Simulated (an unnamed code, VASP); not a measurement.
Two plane-wave programs on SiMo3

```xyz
8
Lattice="4.8890 0.0000 0.0000 0.0000 4.8890 0.0000 0.0000 0.0000 4.8890" Properties=species:S:1:pos:R:3 pbc="T T T"
Si    0.0000    0.0000    0.0000
Si    2.4445    2.4445    2.4445
Mo    1.2223    0.0000    2.4445
Mo    2.4445    3.6668    0.0000
Mo    3.6668    0.0000    2.4445
Mo    2.4445    1.2223    0.0000
Mo    0.0000    2.4445    3.6668
Mo    0.0000    2.4445    1.2223
```

Alike in both runs: task relaxation of cell and atoms; functional PBE; k mesh 8 × 8 × 8; occupations gaussian, width 0.1 eV; no spin polarisation.

```csv
,VASP,unnamed code
version,VASP 6.6.1,unnamed code
potentials or method,"VASP PAW PBE potentials, release 64 (Si, Mo_sv)","scalar-relativistic, plane waves, PAW"
plane-wave cutoff (eV),600,420
valence electrons in the cell,92,92
```

```csv
,VASP,unnamed code,unnamed code less VASP
"gap on the k mesh at the Fermi level, each at its own relaxed structure (eV)",none,none,-
relaxed volume (Å³/atom),14.79,14.76,-0.025
relaxed length of the cell vector where the two differ most in proportion (Å),4.909,4.906,-0.0027
```

A gap of «none» marks a metal or a gap that the smearing closes.

Cost of the runs:

- unnamed code: 94 s of wall time on 2 threads of an Intel Xeon at 2.5 GHz (Skylake/Cascade Lake), started by `dft run input.yaml --threads 2 --pin off --max-ram 5120MiB --backend cpu --events-out ev --progress --plain --runs-dir out`.

Each run was timed once on a host shared with other jobs, which can slow it. The unnamed code's time covers its whole relaxation, of 5 steps. The unnamed code was a development build.
